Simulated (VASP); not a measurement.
# MgO (P1) in VASP: notebook

The runs below take MgO through single point, with PBE.

Program: VASP 6.6.1. These are calculated values, not measurements. Logs are shortened: lines on timing, memory, paths and dates and some standing lists are left out, and cuts for length are marked.

### 1 The cell of the first run

The typed cell holds 16 atoms: a = 6.228 Å, b = 6.228 Å, c = 6.228 Å, α = 60.00°, β = 60.00°, γ = 60.00°.

### 2 Single point, PBE

File INCAR:

```
SYSTEM = MgO
PREC = Accurate
ENCUT = 520
EDIFF = 1E-7
ISMEAR = -1
SIGMA = 0.05
LREAL = Auto
LASPH = .True.
NELM = 100
ALGO = Normal
ISIF = 2
LWAVE = .False.
LCHARG = .False.
GGA = PE
NBANDS = 46
```

File KPOINTS:

```
Automatic mesh
0
Gamma
  2 2 2
  0 0 0
```

File POSCAR:

```
MgO
1.0
    0.0000000000      4.4041000000      4.4041000000
    4.4041000000      0.0000000000      4.4041000000
    4.4041000000      4.4041000000      0.0000000000
Mg O
8 8
Direct
   -0.0296428328     -0.0221725211      0.0570264072
    0.0099112191      0.0263731523      0.4884652937
    0.0021797870      0.5252605527     -0.0322199768
    0.0477963716      0.4840489544      0.4748302718
    0.4590381690      0.0407007107     -0.0038259803
    0.4832315343     -0.0077200790      0.5227401739
    0.4974342090      0.4816761654      0.0027133807
    0.5240230694      0.5190731364      0.4714357076
    0.2450898027      0.2647760042      0.2373470176
    0.2352353489      0.2458163984      0.7631979292
    0.2535478304      0.7673417951      0.2411275857
    0.2715197203      0.7361549465      0.7591562408
    0.7341568084      0.2545355464      0.2394359801
    0.7421266547      0.2070343544      0.7793873890
    0.7689198701      0.7117231670      0.2727458505
    0.7585545287      0.7408437592      0.7362117118
```

Potentials or basis: VASP PAW PBE potentials, release 64 (Mg, O).

Launch:

```bash
> cat potpaw_PBE.64/Mg/POTCAR potpaw_PBE.64/O/POTCAR > POTCAR
> mpirun -np 1 vasp_std > vasp.out
```

OUTCAR:

```text
SYSTEM = MgO
   PREC = Accurate
   ENCUT = 520
   EDIFF = 1E-7
   ISMEAR = -1
   LREAL = Auto
   LASPH = .True.
   NELM = 100
   ISIF = 2
   GGA = PE

 ion  position               nearest neighbor table
   1  0.970  0.978  0.057-  13 2.04  15 2.07  11 2.09  14 2.24  10 2.35  12 2.39   4 2.87   6 2.97
                             2 2.99   3 3.03   7 3.05   5 3.07   7 3.20   5 3.20   6 3.26   3 3.26
   2  0.010  0.026  0.488-   9 2.09  14 2.11  11 2.23  13 2.32  12 2.35  16 2.37   4 2.93   5 2.94
                             6 2.96   1 2.99   8 3.05   3 3.06   3 3.18   8 3.18   6 3.29   1 3.29
   3  0.002  0.525  0.968-  16 2.10  12 2.13  10 2.15  15 2.20   9 2.26  13 2.37   5 2.94   1 3.03
                             2 3.06   8 3.06   7 3.07   4 3.07   8 3.17   2 3.18   7 3.18   4 3.18
   4  0.048  0.484  0.475-   9 2.02  10 2.12  15 2.13  11 2.17  16 2.29  14 2.57   1 2.87   7 2.87
                             6 2.90   2 2.93   3 3.07   8 3.07   8 3.17   3 3.18   2 3.31   6 3.35
   5  0.459  0.041  0.996-  14 2.01  10 2.02   9 2.05  11 2.12  16 2.47  15 2.59   7 2.89   3 2.94
                             2 2.94   6 3.03   1 3.07   8 3.12   8 3.14   1 3.20   6 3.21   3 3.30
   6  0.483  0.992  0.523-  12 2.07  16 2.16  10 2.18  13 2.27   9 2.31  15 2.34   4 2.90   2 2.96
                             1 2.97   8 2.99   5 3.03   7 3.09   7 3.15   5 3.21   8 3.26   1 3.26
   7  0.497  0.482  0.003-   9 2.07  12 2.07  13 2.09  14 2.20  16 2.29  11 2.32   4 2.87   5 2.89
                             1 3.05   3 3.07   6 3.09   8 3.12   8 3.13   6 3.15   3 3.18   1 3.20
   8  0.524  0.519  0.471-  15 1.94  13 2.20  11 2.21  12 2.23  14 2.35  10 2.48   6 2.99   2 3.05
                             3 3.06   4 3.07   5 3.12   7 3.12   7 3.13   5 3.14   4 3.17   3 3.17
   9  0.245  0.265  0.237-   4 2.02   5 2.05   7 2.07   2 2.09   3 2.26   6 2.31
  10  0.235  0.246  0.763-   5 2.02   4 2.12   3 2.15   6 2.18   1 2.35   8 2.48
  11  0.254  0.767  0.241-   1 2.09   5 2.12   4 2.17   8 2.21   2 2.23   7 2.32
  12  0.272  0.736  0.759-   6 2.07   7 2.07   3 2.13   8 2.23   2 2.35   1 2.39
  13  0.734  0.255  0.239-   1 2.04   7 2.09   8 2.20   6 2.27   2 2.32   3 2.37
  14  0.742  0.207  0.779-   5 2.01   2 2.11   7 2.20   1 2.24   8 2.35   4 2.57
  15  0.769  0.712  0.273-   8 1.94   1 2.07   4 2.13   3 2.20   6 2.34   5 2.59
  16  0.759  0.741  0.736-   3 2.10   6 2.16   4 2.29   7 2.29   2 2.37   5 2.47

  LATTYP: Found a face centered cubic cell.
 ALAT       =     8.8082000000

  Lattice vectors:

 A1 = (   0.0000000000,   4.4041000000,   4.4041000000)
 A2 = (   4.4041000000,   0.0000000000,   4.4041000000)
 A3 = (   4.4041000000,   4.4041000000,   0.0000000000)

Analysis of symmetry for initial positions (statically):
=====================================================================
 Subroutine PRICEL returns:
 Original cell was already a primitive cell.

 Routine SETGRP: Setting up the symmetry group for a
 face centered cubic supercell.

 Subroutine GETGRP returns: Found  1 space group operations
 (whereof  1 operations were pure point group operations)
[... 142 lines left out ...]
   ISMEAR =    -1;   SIGMA  =   0.05  broadening in eV -4-tet -1-fermi 0-gaus
   EFERMI_NEDOS =   21; number of points for ismear=-14 and -15
   IALGO  =     38    algorithm
   IMIX   =      4    mixing-type and parameters
     AMIX     =   0.40;   BMIX     =  1.00
     AMIX_MAG =   1.60;   BMIX_MAG =  1.00
  volume/ion in A,a.u.               =      10.68        72.06
  Fermi-wavevector in a.u.,A,eV,Ry     =   1.180142  2.230145 18.949317  1.392735
  Thomas-Fermi vector in A             =   2.316440
   LORBIT       =      0    0 simple, 1 ext, 2 COOP (PROOUT), +10 PAW based schemes
   GGA     = PE    functional components
   LHFCALC =     F    Hartree Fock is set to
   AEXX    =    0.0000 exact exchange contribution
   IVDW    =     0    specifies the selected vdW correction
   LEPSILON=     F    determine dielectric tensor
   LRPA    =     F    only Hartree local field effects (RPA)
 non-spin polarized calculation
  energy-cutoff  :      520.00
  volume of cell :      170.84
 maximum number of plane-waves:      4645
 NGX is ok and might be reduce to    48

 number of electron      63.9999999 magnetization

 Free energy of the ion-electron system (eV)
  ---------------------------------------------------
  ext. energy  EPLUGINS =         0.00000000
  ---------------------------------------------------
  free energy    TOTEN  =       -93.05075266 eV

  energy without entropy =      -93.05075266  energy(sigma->0) =      -93.05075266

 E-fermi :   3.9183     XC(G=0): -10.4394

 val. band max:        2.7274936175   @ k =   0.0000   0.0000   0.0000
 cond. band min:       5.6584909803   @ k =   0.0000   0.0000   0.0000
 fundamental gap:      2.9309973628
 Fermi energy:         3.9183093468

 k-point     1 :       0.0000    0.0000    0.0000
  band No.  band energies     occupation
      1     -14.7342      2.00000
      2     -13.9609      2.00000
      3     -13.5402      2.00000
      4     -13.4648      2.00000
      5     -13.4282      2.00000
      6     -13.2265      2.00000
[... 365 lines left out ...]
     43      12.7890      0.00000
     44      12.8852      0.00000
 [bands above 44 left out]

------------------------ aborting loop because EDIFF is reached ----------------------------------------

  FORCE on cell =-STRESS in cart. coord.  units (eV):
  Direction    XX          YY          ZZ          XY          YZ          ZX
  --------------------------------------------------------------------------------------
  -------------------------------------------------------------------------------------
  Total      -10.4436420    -10.3464023     -8.4661339     -0.4778984      0.3615282      0.2937213
  in kB      -97.9402138    -97.0283022    -79.3951924     -4.4817195      3.3904023      2.7545108
  external PRESSURE =     -91.4545695 kB  Pullay stress =       0.0000000 kB

 VOLUME and BASIS-vectors are now :
 -----------------------------------------------------------------------------
  energy-cutoff  :      520.00
  volume of cell :      170.84
      direct lattice vectors                 reciprocal lattice vectors
     0.000000000  4.404100000  4.404100000    -0.113530574  0.113530574  0.113530574
     4.404100000  0.000000000  4.404100000     0.113530574 -0.113530574  0.113530574
     4.404100000  4.404100000  0.000000000     0.113530574  0.113530574 -0.113530574

 POSITION                                       TOTAL-FORCE (eV/Angst)
 -----------------------------------------------------------------------------------
      4.55760      4.52470      8.58000        -0.629311     -0.973466      0.903346
      2.26740      2.19490      0.15980         0.072015     -0.106897     -1.753750
      6.57550      4.27180      2.32290         0.065947     -0.549301     -0.473844
      4.22300      2.30170      2.34230         2.107491     -0.220852     -0.626151
      4.56650      6.40890      2.20090        -1.582466      0.447092     -0.107001
      6.67230      4.43040      6.49830        -0.095476      1.313132      0.492869
[... 8 lines left out ...]
      4.33570      4.58760      6.52090         0.099568     -0.434769      0.927975
      6.50510      6.58310      6.60350         0.166385      0.158492      0.194262
 -----------------------------------------------------------------------------------
    total drift:                                0.006826     -0.002981      0.002687

  FREE ENERGIE OF THE ION-ELECTRON SYSTEM (eV)
  ---------------------------------------------------
  free  energy   TOTEN  =       -93.0507526574 eV

  energy  without entropy=      -93.0507526574  energy(sigma->0) =      -93.05075266
```

Wall time 79 s (1 thread of AMD EPYC 9R45 (Zen 5), shared host); peak memory 0.3 GiB.

Results:

- Free energy: -93.0508 eV
- Pressure: -9.1 GPa
- Largest force: 2.210 eV/Å
- Band gap on the k mesh: 2.93 eV

Forces in eV/Å, atoms in the order of the input:
```
Mg  -0.629 -0.973  0.903
Mg   0.072 -0.107 -1.754
Mg   0.066 -0.549 -0.474
Mg   2.107 -0.221 -0.626
Mg  -1.582  0.447 -0.107
Mg  -0.095  1.313  0.493
Mg  -0.332  0.120  1.638
Mg  -0.037  0.234 -1.132
O   -0.014  0.707 -0.643
O   -0.404 -0.546  0.500
O    0.171  0.515 -0.353
O   -0.222 -1.041 -0.248
O    0.634  0.706 -0.191
O   -0.001 -0.328  0.871
O    0.100 -0.435  0.928
O    0.166  0.158  0.194
```

Levels at points of the mesh, in eV from the valence-band top:
```csv
k point,band 28,band 29,band 30,band 31,band 32,band 33,band 34,band 35,band 36,band 37
"(0.00, 0.00, 0.00)",-0.77,-0.73,-0.31,-0.12,0.00,2.93,6.37,6.45,6.48,6.54
"(0.50, 0.00, 0.00)",-1.00,-0.92,-0.86,-0.28,-0.10,5.12,5.49,7.50,7.63,7.99
"(0.00, 0.50, 0.00)",-1.16,-0.77,-0.61,-0.41,-0.24,5.23,5.41,7.73,7.77,7.97
"(0.00, 0.00, 0.50)",-0.99,-0.95,-0.88,-0.41,-0.10,5.16,5.54,7.58,7.78,8.13
"(0.50, 0.50, 0.50)",-1.00,-0.92,-0.60,-0.37,-0.24,5.17,5.41,7.67,7.78,7.95
"(0.50, 0.50, 0.00)",-1.11,-0.83,-0.78,-0.63,-0.32,5.99,6.15,7.29,7.49,7.88
"(0.00, 0.50, 0.50)",-1.15,-0.78,-0.71,-0.59,-0.37,6.03,6.11,7.35,7.46,7.81
"(0.50, 0.00, 0.50)",-1.08,-1.03,-0.78,-0.46,-0.21,5.99,6.26,7.45,7.52,7.69
```

Caveat: the k points lie up to 0.62 Å⁻¹ apart; forces of over 1 eV/Å act on the atoms, so gaps and moduli don't describe the material at rest.

### 3 Single point, PBE

File INCAR:

```
SYSTEM = MgO
  PREC = Accurate
  ENCUT = 520
  EDIFF = 1E-6
  ISMEAR = -1
  SIGMA = 0.05
  LREAL = Auto
  LASPH = .True.
  NELM = 60
  ALGO = Normal
  ISIF = 2
  LWAVE = .False.
  LCHARG = .False.
  GGA = PE
  NBANDS = 46
```

File KPOINTS:

```
regular mesh
0
Gamma
  2 2 2
  0 0 0
```

File POSCAR:

```
MgO
1.0
    0.0000000000      4.4041000000      4.4041000000
    4.4041000000      0.0000000000      4.4041000000
    4.4041000000      4.4041000000      0.0000000000
Mg O
8 8
Direct
    0.0357280716      0.0076406076     -0.0233532390
   -0.0179718898     -0.0053018778      0.5334234009
   -0.0056765287      0.4963783747      0.0170522922
   -0.0265207420      0.5058468245      0.5087532072
    0.5058127654     -0.0042346904      0.0040076293
    0.5226834086     -0.0068458936      0.4938239368
    0.5068345405      0.5025203787     -0.0208555664
    0.4663495379      0.5137599055      0.4752957471
    0.2713040122      0.2057514589      0.2723030812
    0.2582820554      0.2537635385      0.7436706705
    0.2432733135      0.7300015894      0.2308076565
    0.2384255580      0.7489044300      0.7264480825
    0.7634590495      0.2338843351      0.2913989237
    0.7677050930      0.2760950024      0.7433187257
    0.7505960355      0.7756635862      0.2272200904
    0.7263799641      0.7610749075      0.7828500715
```

Potentials or basis: VASP PAW PBE potentials, release 64 (Mg, O).

Launch:

```bash
> cat potpaw_PBE.64/Mg/POTCAR potpaw_PBE.64/O/POTCAR > POTCAR
> mpirun -np 1 vasp_std > vasp.out
```

OUTCAR:

```text
SYSTEM = MgO
   PREC = Accurate
   ENCUT = 520
   EDIFF = 1E-6
   ISMEAR = -1
   LREAL = Auto
   LASPH = .True.
   NELM = 60
   ISIF = 2
   GGA = PE

 ion  position               nearest neighbor table
   1  0.036  0.008  0.977-  11 2.06  10 2.07  14 2.21  12 2.26  15 2.28  13 2.40   5 2.98   2 2.99
                             6 3.02   4 3.03   7 3.05   3 3.05   7 3.19   3 3.20   6 3.21   4 3.24
   2  0.982  0.995  0.533-  12 1.99  13 2.03  16 2.16  14 2.18   9 2.22  11 2.51   5 2.95   1 2.99
                             6 3.00   8 3.03   3 3.06   4 3.08   4 3.15   3 3.17   8 3.24   6 3.25
   3  0.994  0.496  0.017-  15 2.17  13 2.18  12 2.20  16 2.22  10 2.27   9 2.35   4 3.03   1 3.05
                             2 3.06   5 3.08   8 3.09   7 3.10   7 3.14   5 3.15   2 3.17   8 3.17
   4  0.973  0.506  0.509-  14 1.92  11 2.19  15 2.23  10 2.29  16 2.33   9 2.38   7 2.92   6 2.93
                             8 3.00   1 3.03   3 3.03   2 3.08   2 3.15   3 3.20   1 3.24   8 3.24
   5  0.506  0.996  0.004-  16 2.01  15 2.06   9 2.11  10 2.24  11 2.34  14 2.39   2 2.95   1 2.98
                             8 2.98   3 3.08   7 3.08   6 3.10   6 3.13   7 3.15   3 3.15   1 3.26
   6  0.523  0.993  0.494-   9 2.09  13 2.13  15 2.14  16 2.19  10 2.25  12 2.34   4 2.93   2 3.00
                             1 3.02   8 3.03   7 3.04   5 3.10   5 3.13   7 3.19   1 3.21   8 3.24
[... 588 lines left out ...]
     44      12.7322      0.00000
 [bands above 44 left out]

------------------------ aborting loop because EDIFF is reached ----------------------------------------

  FORCE on cell =-STRESS in cart. coord.  units (eV):
  Direction    XX          YY          ZZ          XY          YZ          ZX
  --------------------------------------------------------------------------------------
  -------------------------------------------------------------------------------------
  Total      -10.3419102     -9.5756222    -10.0014917     -0.5075357      0.4455497     -0.3268626
  in kB      -96.9861760    -89.7999458    -93.7937393     -4.7596572      4.1783537     -3.0653093
  external PRESSURE =     -93.5266204 kB  Pullay stress =       0.0000000 kB

 VOLUME and BASIS-vectors are now :
 -----------------------------------------------------------------------------
  energy-cutoff  :      520.00
  volume of cell :      170.84
      direct lattice vectors                 reciprocal lattice vectors
     0.000000000  4.404100000  4.404100000    -0.113530574  0.113530574  0.113530574
     4.404100000  0.000000000  4.404100000     0.113530574 -0.113530574  0.113530574
     4.404100000  4.404100000  0.000000000     0.113530574  0.113530574 -0.113530574

 POSITION                                       TOTAL-FORCE (eV/Angst)
 -----------------------------------------------------------------------------------
      4.33490      4.45860      0.19100         0.270091     -0.302122     -1.017455
      6.73000      6.67420      8.70570        -0.070763     -0.399542      0.972947
      2.26120      4.45420      6.56520        -0.069160      0.217146      0.124017
      4.46840      6.52790      6.51510        -0.888809      0.154512      1.318871
      4.40310      2.24530      6.61310         0.889391     -0.115970      0.075111
      6.54880      4.47680      6.67590         0.144604     -0.918074     -0.005566
[... 8 lines left out ...]
      4.41680      4.30640      6.72180        -0.229247      1.019143     -0.543439
      6.79960      6.64680      6.55090        -1.433828     -0.320094      0.095245
 -----------------------------------------------------------------------------------
    total drift:                                0.001374      0.005630     -0.006539

  FREE ENERGIE OF THE ION-ELECTRON SYSTEM (eV)
  ---------------------------------------------------
  free  energy   TOTEN  =       -93.0839056269 eV

  energy  without entropy=      -93.0839056268  energy(sigma->0) =      -93.08390563
```

stdout:

```text
POSCAR found type information on POSCAR MgO
 POSCAR found :  2 types and      16 ions
 scaLAPACK will be used
 LDA part: xc-table for (Slater+PW92), standard interpolation
 POSCAR, INCAR and KPOINTS ok, starting setup
 FFT: planning ... GRIDC
 FFT: planning ... GRID_SOFT
 FFT: planning ... GRID
 WAVECAR not read
 entering main loop
```

Wall time 68 s (1 thread of AMD EPYC 9R45 (Zen 5), shared host); peak memory 0.29 GiB.

What came out:

| Item | Value |
| --- | --- |
| Free energy | -93.0839 eV |
| Pressure | -9.4 GPa |
| Largest force | 1.598 eV/Å |
| Band gap on the k mesh | 3.25 eV |

Forces on the atoms (eV/Å):
```
Mg   0.270 -0.302 -1.017
Mg  -0.071 -0.400  0.973
Mg  -0.069  0.217  0.124
Mg  -0.889  0.155  1.319
Mg   0.889 -0.116  0.075
Mg   0.145 -0.918 -0.006
Mg   0.348  0.020 -0.739
Mg   0.259  0.841  0.162
O    0.284 -1.304  0.742
O    0.311  0.145 -0.425
O    0.304  0.479  0.232
O    0.296  1.361  0.006
O   -0.434 -1.132  0.357
O    0.018  0.255 -1.355
O   -0.229  1.019 -0.543
O   -1.434 -0.320  0.095
```

Stress tensor (GPa, compression positive):
```
-9.70 -0.48 -0.31
-0.48 -8.98  0.42
-0.31  0.42 -9.38
```

Caveat: the k points lie up to 0.62 Å⁻¹ apart; forces of over 1 eV/Å act on the atoms, so gaps and moduli don't describe the material at rest.

(Part 1 of 2 ends here.)
